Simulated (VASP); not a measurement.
Wanted: the native input for a VASP 6.6.1 run.

```yaml
Task: single point
Functional: PBE
Dispersion: D3(BJ)
Potentials_or_basis: VASP PAW PBE potentials, release 64 (B, P)
Cutoff: 420 eV
k_mesh: 12 × 12 × 1
Occupations: gaussian, width 0.04 eV
Spin: no spin polarisation
Dipole_correction: yes
Further_INCAR_settings: ALGO = Normal; EDIFF = 1e-06; NBANDS = 11; NELMDL = -8
```

The structure of BP lies in POSCAR:

```
BP
1.0
    3.1484574320      0.0000000000      0.0000000000
   -1.5742287160      2.7266441189      0.0000000000
    0.0000000000      0.0000000000     18.2000000000
B P
1 1
Direct
    0.3333333333      0.6666666667      0.5923828422
    0.0000000000      0.0000000000      0.5927233677
```

These files were run (other wordings do the same):

INCAR

```
SYSTEM = BP
PREC = Accurate
ENCUT = 420
EDIFF = 1E-6
ISMEAR = 0
SIGMA = 0.04
LREAL = .FALSE.
LASPH = .TRUE.
NELM = 120
ALGO = Normal
ISIF = 2
LWAVE = .FALSE.
LCHARG = .FALSE.
LDIPOL = .TRUE.
IDIPOL = 3
DIPOL = 0.5 0.5 0.593
GGA = PE
IVDW = 12
NBANDS = 11
GGA_COMPAT = .FALSE.
NELMDL = -8
```

KPOINTS

```
Automatic mesh
0
G
  12 12 1
  0 0 0
```

Potentials or basis: VASP PAW PBE potentials, release 64 (B, P).

Command:

```sh
$ cat potpaw_PBE.64/B/POTCAR potpaw_PBE.64/P/POTCAR > POTCAR
$ mpirun -np 1 vasp_std > vasp.out
```

It gave:

```
Largest force              : 0.014 eV/Å
Band gap on the k mesh     : 0.84 eV
Dispersion energy per atom : -0.134 eV
```

Wall time 59 s on 1 thread of Intel Xeon 8259CL, with other jobs on the host, peak memory 0.26 GiB.
